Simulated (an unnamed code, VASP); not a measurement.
**Ir in VASP and in the unnamed code**

File POSCAR:

```
Ir
1.0
    2.7290915489      0.0000000000      0.0000000000
   -1.3645457745      2.3634626106      0.0000000000
    0.0000000000      0.0000000000      4.4276445707
Ir
2
Direct
    0.3333333333      0.6666666667      0.2500000000
    0.6666666667      0.3333333333      0.7500000000
```

Contents of INCAR.step1:

```
SYSTEM = Ir
  PREC = Accurate
  ENCUT = 620
  ISMEAR = -1
  SIGMA = 0.1
  LREAL = .FALSE.
  LASPH = .TRUE.
  NELM = 120
  NBANDS = 24
  GGA = PE
  ALGO = Normal
  EDIFF = 1E-5
  LWAVE = .TRUE.
  LCHARG = .FALSE.
  GGA_COMPAT = .FALSE.
```

The input INCAR.step2:

```
SYSTEM = Ir
  PREC = Accurate
  ENCUT = 620
  EDIFF = 1E-6
  ISMEAR = -1
  SIGMA = 0.1
  LREAL = .FALSE.
  LASPH = .TRUE.
  NELM = 120
  ALGO = Normal
  ISIF = 2
  LWAVE = .FALSE.
  LCHARG = .TRUE.
  METAGGA = R2SCAN
  LMIXTAU = .TRUE.
  LELF = .TRUE.
  LVHAR = .TRUE.
  NBANDS = 24
  ISTART = 1
  GGA_COMPAT = .FALSE.
```

KPOINTS

```
regular mesh
0
G
  15 15 8
  0 0 0
```

Input for the unnamed code:

```yaml
crystal:
  lattice:
    - [2.7290915489, 0.0, 0.0]
    - [-1.3645457745, 2.3634626106, 0.0]
    - [0.0, 0.0, 4.4276445707]
  atoms:
    - { symbol: Ir, position: [0.3333333333, 0.6666666667, 0.25] }
    - { symbol: Ir, position: [0.6666666667, 0.3333333333, 0.75] }
hamiltonian:
  xc: r2scan
  pseudopotentials:
    kind: paw
    paw:
      Ir: "pseudopotentials/Ir.paw"
basis:
  ecutwfc: 500
  fft_grid_basis: typed
kpoints:
  mp_grid: { grid: [15, 15, 8], shift: [0, 0, 0] }
magnetization:
  spin_polarized: false
scf:
  occupations: { method: fermi_dirac, width: 0.1 }
  lower_state_search: "off"
output:
  stress: true
```

Alike in both runs: task single point; functional r2SCAN; k mesh 15 × 15 × 8; occupations fermi-dirac, width 0.1 eV; no spin polarisation.

```csv
,VASP,unnamed code
version,VASP 6.6.1,unnamed code
potentials or method,"VASP PAW PBE potentials, release 64 (Ir_sv_GW)","plane waves (500 eV) with PAW, scalar-relativistic"
plane-wave cutoff (eV),620,500
valence electrons in the cell,34,34
```

The unnamed code gave:

* pressure (GPa): -0.1
* traceless stress, the component that is largest in VASP (GPa): -0.21

Q: Estimate VASP's values.

A: Pressure (GPa): -1.1; traceless stress, the component that is largest in VASP (GPa): -0.22.

VASP's potentials were made for PBE, not for r2SCAN.

Neither program's run includes spin-orbit coupling.

Run times:

|  | VASP | unnamed code |
| --- | --- | --- |
| wall time | not given | 10 s |
| run on | 1 core | 1 thread |
| processor | Intel Xeon 6975P-C (Granite Rapids) | Intel Xeon Platinum 8259CL (Skylake/Cascade Lake) |
| launch command | `mpirun -np 1 vasp_std > vasp.out` | `dft run input.yaml --threads 1 --pin off --max-ram 3584MiB --backend cpu --events-out ev --progress --plain --runs-dir out` |

Each time is that of a single run on a shared host, so it is rough. A run may also have computed things that aren't shown. The unnamed code was a development build. These times show the scale of the cost.
